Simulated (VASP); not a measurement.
# NbP: single point with LDA+U

NbP:

```
Nb P
1.0
     0.00000    2.86776    2.86776
     2.86776    0.00000    2.86776
     2.86776    2.86776    0.00000
Nb P
1 1
Direct
  0.00000 0.00000 0.00000
  0.25000 0.25000 0.25000
```

* Program: VASP 6.6.1
* Task: single point
* Functional: LDA
* Potentials or basis: VASP PAW LDA potentials, release 64 (Nb_sv, P)
* Cutoff: 400 eV
* k mesh: 7 × 7 × 7
* Occupations: gaussian, width 0.0235 eV
* Spin: collinear spin
* Starting moments: [2.0, 0.0] μB
* Hubbard terms: Nb d U = 1.66 eV
* Dipole correction: no
* k mesh for the DOS: 11 × 11 × 11
* Occupations for the DOS: tetrahedron
* Further INCAR settings: ALGO = Normal; EDIFF = 1e-06

```json
{"Net moment": "0.22 μB per cell", "Site moments": "Nb +0.15; P -0.01 μB", "Valence electrons inside the program's atomic spheres": "Nb 10.47; P 2.57"}
```

Levels at points of the mesh, in eV from the Fermi level:
Spin up:
| k point | band 5 | band 6 | band 7 | band 8 | band 9 | band 10 | band 11 | band 12 | band 13 | band 14 |
| --- | --- | --- | --- | --- | --- | --- | --- | --- | --- | --- |
| (0.00, 0.00, 0.00) | -11.17 | -3.57 | -3.57 | -3.57 | -0.03 | -0.03 | 2.33 | 5.16 | 5.16 | 5.16 |
Spin down:
| k point | band 7 | band 8 | band 9 | band 10 | band 11 | band 12 |
| --- | --- | --- | --- | --- | --- | --- |
| (0.00, 0.00, 0.00) | -3.50 | -3.50 | 0.14 | 0.14 | 2.36 | 5.22 |

Eigenvalues of the final occupation matrices:
```tsv
site	spin	trace	eigenvalues
site 1 d	1	1.26	0.21 0.21 0.28 0.28 0.28
site 1 d	2	1.09	0.17 0.17 0.25 0.25 0.25
```

It took 35 s on 1 thread of Intel Xeon 8481C (shared host), peak memory 0.17 GiB.

Caveat: a moment this small can come from the mesh or the smearing; the U is typed as a test and isn't derived for this compound.
